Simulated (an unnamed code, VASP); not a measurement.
## AlCo: VASP beside the unnamed code

```
Co Al
1.0
     2.85171    0.00000    0.00000
     0.00000    4.03293    0.00000
     0.00000    0.00000   16.01642
Co Al
2 2
Direct
  0.00000 0.00000 0.44284
  0.00000 0.50000 0.55716
  0.50000 0.50000 0.43090
  0.50000 0.00000 0.56910
```

Alike in both runs: functional PBE; k mesh 14 × 10 × 1; occupations methfessel-paxton of order 1, width 0.1 eV; no spin polarisation.

The unnamed code relaxed the structure, and its values are those at the end. VASP's run is a single point on that final structure, the one shown.

|  | VASP | unnamed code |
| --- | --- | --- |
| version | VASP 6.6.1 | unnamed code |
| potentials or method | VASP PAW PBE potentials, release 64 (Co, Al) | scalar-relativistic, plane waves, PAW |
| plane-wave cutoff (eV) | 520 | 420 |
| valence electrons in the cell | 24 | 40 |

|  | VASP | unnamed code | unnamed code less VASP |
| --- | --- | --- | --- |
| gap on the k mesh at the Fermi level (eV) | none | none | - |
| rms of the force components (eV/Å) | 0.005 | 0.000 | -0.0050 |

A gap of «none» marks a metal or a gap that the smearing closes. VASP's potentials hold 24 valence electrons a cell and the unnamed code's 40, so a difference there can come from the potentials and not from the codes. The unnamed code's warnings: xc potential rough in thin density.

How long it took:

- unnamed code: 42 s of wall time on 4 threads of an AMD EPYC 7R43 (Zen 3), started by `dft run input.yaml --threads 4 --pin off --max-ram 10240MiB --backend cpu --events-out ev --progress --plain --runs-dir out`.

Each run was timed once on a host shared with other jobs, which can slow it. The unnamed code's time covers its whole relaxation, of 5 steps. The unnamed code was a development build. These times show the scale of the cost.
